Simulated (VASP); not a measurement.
A run of VASP 6.6.1 is set up as follows.

INCAR

```
PREC = Accurate ; ENCUT = 600
EDIFF = 1E-7 ; ISMEAR = 0
SIGMA = 0.05 ; LREAL = False
LASPH = True ; NELM = 120
ALGO = Normal ; ISIF = 4
LWAVE = False ; LCHARG = False
GGA = PE ; IBRION = 2
NSW = 60 ; EDIFFG = -0.01
GGA_COMPAT = False ; NELMIN = 4
```

Contents of KPOINTS:

```
regular mesh
0
Gamma
  14 14 14
```

POSCAR

```
CoPtO2
1.0
    1.4480240428      0.8360170709      6.0296071103
   -1.4480240428      0.8360170709      6.0296071103
    0.0000000000     -1.6720341418      6.0296071103
Co Pt O
1 1 2
Direct
    0.5000000000      0.5000000000      0.5000000000
    0.0000000000      0.0000000000      0.0000000000
    0.8874854202      0.8874854202      0.8874854202
    0.1125145798      0.1125145798      0.1125145798
```

Potentials or basis: VASP PAW PBE potentials, release 64 (Co, Pt, O).

Command:

```sh
$ cat potpaw_PBE.64/Co/POTCAR potpaw_PBE.64/Pt/POTCAR potpaw_PBE.64/O/POTCAR > POTCAR
$ mpirun -np 1 vasp_std > vasp.out
```

Problem. What does it give for the band gap on the k mesh?

Solution. Zero (an odd number of electrons rules out a gap without spin polarisation).

Final structure:
```
Co Pt O
1.0
     1.44987    0.83708    6.01430
    -1.44987    0.83708    6.01430
     0.00000   -1.67416    6.01430
Co Pt O
1 1 2
Direct
  0.50000 0.50000 0.50000
  0.00000 0.00000 0.00000
  0.88738 0.88738 0.88738
  0.11262 0.11262 0.11262
```

Caveat: spin-orbit coupling is left out, which moves the levels of the heavy elements; an odd number of electrons without spin polarisation forces a metal; a magnetic or distorted state may lie lower; the run has no spin polarisation; semilocal functionals often make such compounds metallic where correlation or magnetic order opens a gap, which also shifts bond lengths. With open d or f shells a metallic result of PBE can be an artefact of self-interaction; +U or a hybrid may open a gap.

The PBE cell relaxation behind this (4 atoms in its input) took 30 min of wall time on one MPI rank of Intel Xeon 6975P-C (Granite Rapids). The host was shared, so the time is rough.
